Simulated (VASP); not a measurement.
Input of a VASP 6.6.1 run:

File INCAR:

```
ALGO = Normal ; EDIFF = 1E-6
ENCUT = 500 ; GGA_COMPAT = False
ISIF = 2 ; ISMEAR = 0
LASPH = True ; LCHARG = False
LREAL = False ; LWAVE = False
NBANDS = 49 ; NELM = 120
PREC = Accurate ; SIGMA = 0.1
```

The input KPOINTS:

```
k-points
0
Gamma
  6 6 1
```

Contents of POSCAR:

```
Te2Mo
1.0
    3.5624185400      0.0000000000      0.0000000000
   -1.7812092700      3.0851449600      0.0000000000
    0.0000000000      0.0000000000     31.5632657400
Te Mo
6 3
Direct
    0.0000000000      0.0000000000      0.9432379200
    0.3333333300      0.6666666700      0.7110137800
    0.3333333300      0.6666666700      0.1755957500
    0.3333333300      0.6666666700      0.8244042500
    0.3333333300      0.6666666700      0.2889862200
    0.0000000000      0.0000000000      0.0567620800
    0.0000000000      0.0000000000      0.7676939900
    0.0000000000      0.0000000000      0.2323060100
    0.3333333300      0.6666666700      0.0000000000
```

Potentials or basis: VASP PAW LDA potentials, release 64 (Te, Mo_sv).

Run with:

```bash
$ cat potpaw_LDA.64/Te/POTCAR potpaw_LDA.64/Mo_sv/POTCAR > POTCAR
$ mpirun -np 1 vasp_std > vasp.out
```

(1) Predict the band gap on the k mesh.

(2) What does it give for the largest force?

Answers

(1) 0.97 eV (least direct gap 0.99 eV).

(2) 0.367 eV/Å.

Caveat: there is no dipole correction, which matters where the two faces differ; spin-orbit coupling is left out, which moves the levels of the heavy elements.

Cost: the LDA single point behind this (9 atoms in its input) took 3.9 min (wall time) on one MPI rank of Intel Xeon Platinum 8259CL (Skylake/Cascade Lake). The host was shared with other jobs.
